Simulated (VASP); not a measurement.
**GeCl5: single point with PBE**

Crystal: GeCl5.

```
Ge Cl
1.0
     7.00189    0.00000   -0.13621
     0.00000    7.46734    0.00000
    -2.87117    0.00000    3.54242
Ge Cl
1 5
Direct
  0.50000 0.50000 0.50000
  0.00000 0.00000 0.50000
  0.00000 0.21469 0.00000
  0.00000 0.78531 0.00000
  0.75191 0.50000 0.25113
  0.24809 0.50000 0.74887
```

The cell was generated, and may not be a known phase.

```yaml
Program: VASP 6.6.1
Task: single point
Functional: PBE
Potentials_or_basis: VASP PAW PBE potentials, release 64 (Ge_d, Cl)
Cutoff: 500 eV
k_mesh: 3 × 3 × 3
Occupations: gaussian, width 0.2 eV
Spin: no spin polarisation
```

The pressure is -0.1 GPa and the largest force is 0.032 eV/Å. The band gap on the k mesh is zero (an odd number of electrons rules out a gap without spin polarisation).

Forces in eV/Å, atoms in the order of the input:
```
Ge   0.000  0.000  0.000
Cl   0.000  0.000  0.000
Cl   0.000 -0.018  0.000
Cl   0.000  0.018  0.000
Cl  -0.021  0.000 -0.024
Cl   0.021  0.000  0.024
```

Stress tensor (GPa, compression positive):
```
-0.05  0.00 -0.03
 0.00 -0.05  0.00
-0.03  0.00 -0.20
```

Levels at points of the mesh, in eV from the Fermi level:
| k point | band 21 | band 22 | band 23 | band 24 | band 25 | band 26 | band 27 | band 28 |
| --- | --- | --- | --- | --- | --- | --- | --- | --- |
| (0.00, 0.00, 0.00) | -1.90 | -1.17 | -0.96 | -0.36 | 0.25 | 0.62 | 1.77 | 2.33 |

It took 120 s on 1 thread of Intel Xeon 8481C, on a shared host, peak memory 0.31 GiB.

Caveat: the k points lie up to 0.46 Å⁻¹ apart, too coarse for converged energies and pressures of a metal; an odd number of electrons without spin polarisation forces a metal; a magnetic or distorted state may lie lower.
